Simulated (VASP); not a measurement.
# BaTiO3 (R3m) in VASP: elastic constants with PBE

Aim: the elastic constants of BaTiO3 with PBE.

Everything below comes from runs of VASP 6.6.1. Logs are shortened: lines on timing, memory, paths and dates and some standing lists are left out, and cuts for length are marked.

### 1 The cell of the first run

It takes space group R3m (No. 160, trigonal). The conventional cell has a = 5.726 Å, b = 5.726 Å, c = 7.069 Å, α = 90.00°, β = 90.00°, γ = 120.00°. Ba (site symmetry 3m) has 12 O at 2.78 to 2.98 Å and 8 Ti at 3.43 to 3.64 Å within 3.7 Å. Ti (site symmetry 3m) has 6 O at 1.87 to 2.21 Å within 2.5 Å. O (site symmetry m) has 2 Ti at 1.87 to 2.21 Å within 2.5 Å.

### 2 Elastic constants, PBE

Input file INCAR:

```
SYSTEM = BaTiO3
PREC = Accurate
ENCUT = 600
EDIFF = 1E-8
ISMEAR = 0
SIGMA = 0.01
LREAL = .False.
LASPH = .True.
NELM = 80
ALGO = Normal
ISIF = 3
LWAVE = .False.
LCHARG = .False.
GGA = PE
NBANDS = 28
IBRION = 6
NFREE = 2
POTIM = 0.015
NSW = 1
```

Input file KPOINTS:

```
Automatic mesh
0
Gamma
  6 6 6
  0 0 0
```

Input file POSCAR:

```
BaTiO3
1.0
    2.8631910170      1.6530641044      2.3564210855
   -2.8631910170      1.6530641044      2.3564210855
    0.0000000000     -3.3061282088      2.3564210855
Ba Ti O
1 1 3
Direct
    0.0049604402      0.0049604402      0.0049604402
    0.5192105289      0.5192105289      0.5192105289
    0.4883901552      0.4883901552      0.9777487706
    0.4883901552      0.9777487706      0.4883901552
    0.9777487706      0.4883901552      0.4883901552
```

Potentials or basis: VASP PAW PBE potentials, release 64 (Ba_sv, Ti_sv, O).

Launch:

```console
$ cat potpaw_PBE.64/Ba_sv/POTCAR potpaw_PBE.64/Ti_sv/POTCAR potpaw_PBE.64/O/POTCAR > POTCAR
$ mpirun -np 1 vasp_std > vasp.out
```

OUTCAR:

```text
SYSTEM = BaTiO3
   PREC = Accurate
   ENCUT = 600
   EDIFF = 1E-8
   ISMEAR = 0
   LREAL = .False.
   LASPH = .True.
   NELM = 80
   ISIF = 3
   GGA = PE
   IBRION = 6
   NFREE = 2
   POTIM = 0.015
   NSW = 1

 ion  position               nearest neighbor table
   1  0.005  0.005  0.005-   3 2.78   4 2.78   5 2.78   5 2.87   4 2.87   4 2.87   5 2.87   3 2.87
                             3 2.87   3 2.98   4 2.98   5 2.98   2 3.43   2 3.48   2 3.48   2 3.48
   2  0.519  0.519  0.519-   3 1.87   4 1.87   5 1.87   3 2.21   4 2.21   5 2.21   1 3.43   1 3.48
                             1 3.48   1 3.48   1 3.54   1 3.54   1 3.54   1 3.64
   3  0.488  0.488  0.978-   2 1.87   2 2.21   1 2.78   1 2.87   1 2.87   1 2.98
   4  0.488  0.978  0.488-   2 1.87   2 2.21   1 2.78   1 2.87   1 2.87   1 2.98
   5  0.978  0.488  0.488-   2 1.87   2 2.21   1 2.78   1 2.87   1 2.87   1 2.98

  LATTYP: Found a trigonal (rhomboedric) cell.
 ALAT       =     4.0599512393
 COS(alpha) =     0.0053071275

  Lattice vectors:

 A1 = (   2.8631910170,   1.6530641044,   2.3564210855)
 A2 = (  -2.8631910170,   1.6530641044,   2.3564210855)
 A3 = (   0.0000000000,  -3.3061282088,   2.3564210855)

Analysis of symmetry for initial positions (statically):
=====================================================================
 Subroutine PRICEL returns:
 Original cell was already a primitive cell.

 Routine SETGRP: Setting up the symmetry group for a
 trigonal (rhombohedral) supercell.

 Subroutine GETGRP returns: Found  6 space group operations
 (whereof  6 operations were pure point group operations)
 out of a pool of 12 trial point group operations.

The static configuration has the point symmetry C_3v.

Analysis of symmetry for dynamics (positions and initial velocities):
=====================================================================
 Subroutine PRICEL returns:
 Original cell was already a primitive cell.

 Routine SETGRP: Setting up the symmetry group for a
 trigonal (rhombohedral) supercell.

 Subroutine GETGRP returns: Found  6 space group operations
 (whereof  6 operations were pure point group operations)
 out of a pool of 12 trial point group operations.

The dynamic configuration has the point symmetry C_3v.

 Subroutine INISYM returns: Found  6 space group operations
 (whereof  6 operations are pure point group operations),
 and found     1 'primitive' translations

----------------------------------------------------------------------------------------

                                     Primitive cell

  volume of cell :      66.9182

  direct lattice vectors                    reciprocal lattice vectors
     2.863191017  1.653064104  2.356421086     0.174630333  0.100822870  0.141457457
    -2.863191017  1.653064104  2.356421086    -0.174630333  0.100822870  0.141457457
     0.000000000 -3.306128209  2.356421086     0.000000000 -0.201645739  0.141457457

  length of vectors
     4.059951239  4.059951239  4.059951239     0.246315278  0.246315278  0.246315278

  position of ions in fractional coordinates (direct lattice)
     0.004960440  0.004960440  0.004960440
     0.519210529  0.519210529  0.519210529
     0.488390155  0.488390155  0.977748771
     0.488390155  0.977748771  0.488390155
     0.977748771  0.488390155  0.488390155

  ion indices of the primitive-cell ions
   primitive index   ion index
                 1           1
                 2           2
[... 127 lines left out ...]

  FORCE on cell =-STRESS in cart. coord.  units (eV):
  Direction    XX          YY          ZZ          XY          YZ          ZX
  --------------------------------------------------------------------------------------
  -------------------------------------------------------------------------------------
  Total        0.5953610      0.5953610      0.5575994      0.0000000      0.0000000     -0.0000000
  in kB       14.2543290     14.2543290     13.3502290      0.0000000      0.0000000     -0.0000000
  external PRESSURE =      13.9529623 kB  Pullay stress =       0.0000000 kB
[... 98 lines left out ...]
  FREE ENERGIE OF THE ION-ELECTRON SYSTEM (eV)
  ---------------------------------------------------
  free  energy   TOTEN  =       -40.0384002348 eV

  energy  without entropy=      -40.0384002348  energy(sigma->0) =      -40.03840023

[... ionic steps 4 to 24 ...]

--------------------------------------- Ionic step       25  -------------------------------------------

 number of electron      40.0000002 magnetization

------------------------ aborting loop because EDIFF is reached ----------------------------------------
[... 73 lines left out ...]
--------------------------------------- Ionic step       27  -------------------------------------------

 number of electron      40.0000001 magnetization

 Free energy of the ion-electron system (eV)
  ---------------------------------------------------
  ext. energy  EPLUGINS =         0.00000000
  ---------------------------------------------------
  free energy    TOTEN  =       -40.06094219 eV

  energy without entropy =      -40.06094219  energy(sigma->0) =      -40.06094219

 E-fermi :   3.4981     XC(G=0): -11.0058

 val. band max:        3.4243330683   @ k =   0.5000   0.5000   0.5000
 cond. band min:       6.0339282381   @ k =   0.0000   0.0000   0.0000
 fundamental gap:      2.6095951698
 Fermi energy:         3.4981086225

 k-point     1 :       0.0000    0.0000    0.0000
  band No.  band energies     occupation
      1     -52.8516      2.00000
      2     -29.1131      2.00000
      3     -29.1067      2.00000
      4     -29.1057      2.00000
      5     -21.4710      2.00000
      6     -13.2799      2.00000
[... 733 lines left out ...]
     27      11.4025      0.00000
     28      11.8588      0.00000

 [... further k-points ...]

------------------------ aborting loop because EDIFF is reached ----------------------------------------

  FORCE on cell =-STRESS in cart. coord.  units (eV):
  Direction    XX          YY          ZZ          XY          YZ          ZX
  --------------------------------------------------------------------------------------
  -------------------------------------------------------------------------------------
  Total        0.6192434      0.6919429      0.6445976      0.0000000     -0.0419493      0.0000000
  in kB       14.8261302     16.5667257     15.4331689      0.0000000     -1.0043628      0.0000000
  external PRESSURE =      15.6086749 kB  Pullay stress =       0.0000000 kB
[... 20 lines left out ...]
  FREE ENERGIE OF THE ION-ELECTRON SYSTEM (eV)
  ---------------------------------------------------
  free  energy   TOTEN  =       -40.0609421944 eV

  energy  without entropy=      -40.0609421944  energy(sigma->0) =      -40.06094219

 INTERNAL STRAIN TENSORS FROM STRAINED CELLS
 ============================================

 INTERNAL STRAIN TENSOR FOR ION    1 for displacements in x,y,z  (eV/Angst):
          X           Y           Z          XY          YZ          ZX
  --------------------------------------------------------------------------------
  x     0.00000     0.00000    -0.00000     0.05987     0.00000     0.79590
  y     0.06124    -0.06476     0.00000    -0.00003     0.84125     0.00038
  z     0.77753     0.77862     2.19243    -0.00073    -0.00004    -0.00006

 INTERNAL STRAIN TENSORS FROM DISPLACED ATOMS
 ============================================

 INTERNAL STRAIN TENSOR FOR ION    1 for displacements in x,y,z  (eV/Angst):
          X           Y           Z          XY          YZ          ZX
  --------------------------------------------------------------------------------
  x     0.00000     0.00000    -0.00000     0.05531     0.00000     0.78800
  y     0.05531    -0.05531    -0.00000    -0.00000     0.78800     0.00000
  z     0.76686     0.76686     2.13372    -0.00000     0.00000     0.00000

 INTERNAL STRAIN TENSOR FOR ION    5 for displacements in x,y,z  (eV/Angst):
          X           Y           Z          XY          YZ          ZX
  --------------------------------------------------------------------------------
  x   -10.98344    -4.52020    -4.29295    -3.72643    -3.01271    -5.59686
  y    -4.47039    -4.48064    -2.47853    -3.23162    -2.11809    -3.01271
  z    -5.06491    -2.69908    -5.61588    -2.04886    -1.36001    -2.35560

 Eigenvectors and eigenvalues of the dynamical matrix
 ----------------------------------------------------

   1 f  =   16.405969 THz   103.081742 2PiTHz  547.244214 cm-1    67.849605 meV
             X         Y         Z           dx          dy          dz
      0.000000  0.000000  0.035067     0.000000   -0.000000   -0.001620
      0.000000  0.000000  3.670436     0.000000   -0.000000   -0.132525
      0.000000 -1.617882  4.605694     0.000000   -0.566940    0.077827
     -1.401127  0.808941  4.605694    -0.490985    0.283470    0.077827
      1.401127  0.808941  4.605694     0.490985    0.283470    0.077827
[... 105 lines left out ...]
  15 f/i=    0.004557 THz     0.028632 2PiTHz    0.152005 cm-1     0.018846 meV
             X         Y         Z           dx          dy          dz
      0.000000  0.000000  0.035067     0.452351   -0.619437   -0.000000
      0.000000  0.000000  3.670436     0.267242   -0.365954   -0.000000
      0.000000 -1.617882  4.605694     0.154614   -0.211865    0.000041
     -1.401127  0.808941  4.605694     0.154752   -0.211804   -0.000047
      1.401127  0.808941  4.605694     0.154630   -0.211715    0.000005

--------------------------------------------------------------------------------------------------------

 ELASTIC MODULI CONTR FROM IONIC RELAXATION (kBar)
 Direction    XX          YY          ZZ          XY          YZ          ZX
 --------------------------------------------------------------------------------
 XX        -755.0911   -334.2375   -532.2655     -0.0000   -314.2193     -0.0000
 YY        -334.2375   -755.0911   -532.2655      0.0000    314.2193      0.0000
 ZZ        -532.2655   -532.2655   -679.8852      0.0000     -0.0000     -0.0000
 XY          -0.0000      0.0000     -0.0000   -210.4268     -0.0000   -314.2186
 YZ        -314.2193    314.2193     -0.0000     -0.0000   -539.0920     -0.0000
 ZX          -0.0000      0.0000      0.0000   -314.2186     -0.0000   -539.0895
 --------------------------------------------------------------------------------

 TOTAL ELASTIC MODULI (kBar)
 Direction    XX          YY          ZZ          XY          YZ          ZX
 --------------------------------------------------------------------------------
 XX        2327.8324    637.7853    286.4263     -0.0000   -402.3078     -0.0000
 YY         637.7853   2327.8324    286.4263      0.0000    402.3078      0.0000
 ZZ         286.4263    286.4263   2071.4036      0.0000     -0.0000     -0.0000
 XY          -0.0000      0.0000     -0.0000    845.0235     -0.0000   -402.3072
 YZ        -402.3078    402.3078     -0.0000     -0.0000    365.7279     -0.0000
 ZX          -0.0000      0.0000     -0.0000   -402.3072     -0.0000    365.7301
 --------------------------------------------------------------------------------
```

Run time: 76 min. Hardware: 1 thread of Oxide Virtual Turin-like, shared host; peak memory 0.48 GiB.

Results:

- Voigt bulk modulus: 103 GPa
- Highest phonon frequency at Γ, LO-TO splitting left out: 547 cm⁻¹

Phonon frequencies in cm⁻¹ (negative: imaginary):
```tsv
q point	frequencies
(0.000, 0.000, 0.000)	0 0 0 162 162 165 273 277 277 297 297 318 469 469 547
```

Elastic tensor in Voigt notation (GPa, in the Cartesian axes of the cell as first typed):
```
234  65  30 -40   0   0
 65 234  30  40   0   0
 30  30 209   0   0   0
-40  40   0  37   0   0
  0   0   0   0  37 -40
  0   0   0   0 -40  85
```

Clamped-ion elastic tensor (GPa):
```
310  99  83  -9   0   0
 99 310  83   9   0   0
 83  83 277   0   0   0
 -9   9   0  90   0   0
  0   0   0   0  90  -9
  0   0   0   0  -9 106
```

On the elastic constants: the cell is under a pressure of 1.4 GPa, the mean of the first three numbers on OUTCAR's first "in kB" line. By the convention of its IBRION = 6 tables, VASP leaves the pressure out of the nine constants of the upper-left block (C11, C12, …, C33). The slopes of stress against strain, which give the moduli and decide stability, include it. So 1.4 GPa was added to those nine, and the others, such as C44, are unchanged. That makes C11 234 GPa in place of 233, and the Voigt bulk modulus 103 GPa in place of 102. The table in the OUTCAR excerpt is as VASP printed it.

Caveat: the cell is under stress, which shifts elastic constants; spin-orbit coupling is left out, which moves the levels of the heavy elements.
